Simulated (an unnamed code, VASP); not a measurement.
**Zr4Ag in VASP and in the unnamed code**

```
Zr Ag
1.0
     4.98264    0.00000    0.00000
    -2.49132    4.31509    0.00000
     0.00000    0.00000    4.62816
Zr Ag
4 1
Direct
  0.00000 0.00000 0.00000
  0.50000 0.00000 0.00000
  0.00000 0.50000 0.00000
  0.50000 0.50000 0.00000
  0.00000 0.00000 0.50000
```

Alike in both runs: task relaxation of cell and atoms; functional PBE; k mesh 4 × 4 × 4; occupations gaussian, width 0.2 eV; no spin polarisation.

|  | VASP | unnamed code |
| --- | --- | --- |
| version | VASP 6.6.1 | unnamed code |
| potentials or method | VASP PAW PBE potentials, release 64 (Zr_sv, Ag), cutoff 600 eV | scalar-relativistic, plane waves, PAW |
| valence electrons in the cell | 59 | 67 |

|  | VASP | unnamed code | unnamed code less VASP |
| --- | --- | --- | --- |
| gap on the k mesh at the Fermi level, each at its own relaxed structure (eV) | none | none | - |
| relaxed volume (Å³/atom) | 30.82 | 30.70 | -0.123 |
| relaxed cell length with the largest relative difference (Å) | 5.848 | 5.833 | -0.0155 |

A gap of «none» marks a metal or a gap that the smearing closes. VASP's potentials hold 59 valence electrons a cell and the unnamed code's 67, so a difference there can come from the potentials and not from the codes.

The k mesh is coarse, so the values compare programs but aren't converged. Noted on VASP's run: the volume moved by over 15 %.

Time and hardware:

|  | VASP | unnamed code |
| --- | --- | --- |
| wall time | not given | 21 s |
| run on | 1 core | 1 thread |
| processor | Intel Xeon Platinum 8375C (Ice Lake) | Intel Xeon 6975P-C (Granite Rapids) |
| launch command | `mpirun -np 1 vasp_std > vasp.out` | `dft run input.yaml --threads 1 --pin off --max-ram 2560MiB --backend cpu --events-out ev --progress --plain --runs-dir out` |

Each time is that of a single run on a host shared with other jobs, which can slow it. The unnamed code's time covers its whole relaxation, of 9 steps. The unnamed code was a development build.
